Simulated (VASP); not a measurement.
Wanted: the native input for a VASP 6.6.1 run.

```yaml
Task: single point
Functional: PBE
Dispersion: D3(BJ)
Potentials_or_basis: VASP PAW PBE potentials, release 64 (Ag, B)
Cutoff: 500 eV
k_mesh: 15 × 15 × 8
Occupations: gaussian, width 0.1 eV
Spin: no spin polarisation
Dipole_correction: no
Further_INCAR_settings: ALGO = Normal; EDIFF = 1e-06; NBANDS = 20
```

The structure of AgB4 lies in POSCAR:

```
AgB4
1.0
    3.0321344876      0.0000000000      0.0000000000
   -1.5160672438      2.6259054939      0.0000000000
    0.0000000000      0.0000000000      5.6987359609
Ag B
1 4
Direct
    0.0000000000      0.0000000000      0.0000000000
    0.3333333333      0.6666666667      0.6649505202
    0.6666666667      0.3333333333      0.6649505202
    0.3333333333      0.6666666667      0.3350494798
    0.6666666667      0.3333333333      0.3350494798
```

One way to write it, as run:

INCAR

```
PREC = Accurate
ENCUT = 500
EDIFF = 1E-6
ISMEAR = 0
SIGMA = 0.1
LREAL = F
LASPH = T
NELM = 120
ALGO = Normal
ISIF = 2
LWAVE = F
LCHARG = T
GGA = PE
IVDW = 12
LELF = T
LVHAR = T
NBANDS = 20
GGA_COMPAT = F
```

KPOINTS

```
Automatic mesh
0
Gamma
  15 15 8
```

Potentials or basis: VASP PAW PBE potentials, release 64 (Ag, B).

Launch:

```sh
$ cat potpaw_PBE.64/Ag/POTCAR potpaw_PBE.64/B/POTCAR > POTCAR
$ mpirun -np 1 vasp_std > vasp.out
```

It gave:

| Item | Value |
| --- | --- |
| Pressure | 0.0 GPa |
| Band gap on the k mesh | zero (an odd number of electrons rules out a gap without spin polarisation) |
| Dispersion energy per atom | -0.285 eV |

Caveat: an odd number of electrons without spin polarisation forces a metal; a magnetic or distorted state may lie lower.

Wall time 80 s on 1 thread of Intel Xeon 8481C (shared host), peak memory 0.25 GiB.
